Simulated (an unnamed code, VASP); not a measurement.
# One calculation of MgF2, two programs

```
Mg F
1.0
     4.95480    0.00000    0.00000
     0.00000    4.95480    0.00000
     0.00000    0.00000    4.95480
Mg F
4 8
Cartesian
  0.0000 2.4774 2.4774
  2.4774 2.4774 0.0000
  2.4774 0.0000 2.4774
  0.0000 0.0000 0.0000
  1.6850 0.7924 4.1624
  0.7924 4.1624 1.6850
  4.1624 1.6850 0.7924
  3.2698 3.2698 3.2698
  1.6850 1.6850 1.6850
  0.7924 3.2698 4.1624
  4.1624 0.7924 3.2698
  3.2698 4.1624 0.7924
```

Alike in both runs: functional PBEsol; k mesh 6 × 6 × 6; occupations gaussian, width 0.02 eV; no spin polarisation.

The unnamed code relaxed the structure, and its values are those at the end. VASP's run is a single point on that final structure, the one shown.

|  | VASP | unnamed code |
| --- | --- | --- |
| version | VASP 6.6.1 | unnamed code |
| potentials or method | VASP PAW PBE potentials, release 64 (Mg_sv, F), cutoff 750 eV | scalar-relativistic, plane waves, PAW |
| valence electrons in the cell | 96 | 96 |

|  | VASP | unnamed code | unnamed code less VASP |
| --- | --- | --- | --- |
| gap on the k mesh at the Fermi level (eV) | 6.80 | 6.81 | +0.014 |
| least direct gap on the mesh (eV) | 6.80 | 6.81 | +0.014 |
| pressure (GPa) | -0.6 | 0.0 | +0.56 |

VASP's potentials were made for PBE, not for PBEsol, and the unnamed code warns of the same on its side. With one functional, cell and mesh, what is left measures potentials, basis and numerics.

How long it took:

- unnamed code: 5.9 s of wall time on 8 threads of an Intel Xeon 6975P-C (Granite Rapids), started by `dft run input.yaml --threads 8 --pin off --max-ram 22528MiB --backend cpu --events-out ev --progress --plain --runs-dir out`.

Each time is that of a single run on a host shared with other jobs, which can slow it. The unnamed code's time covers its whole relaxation, of 7 steps. The unnamed code was a development build.
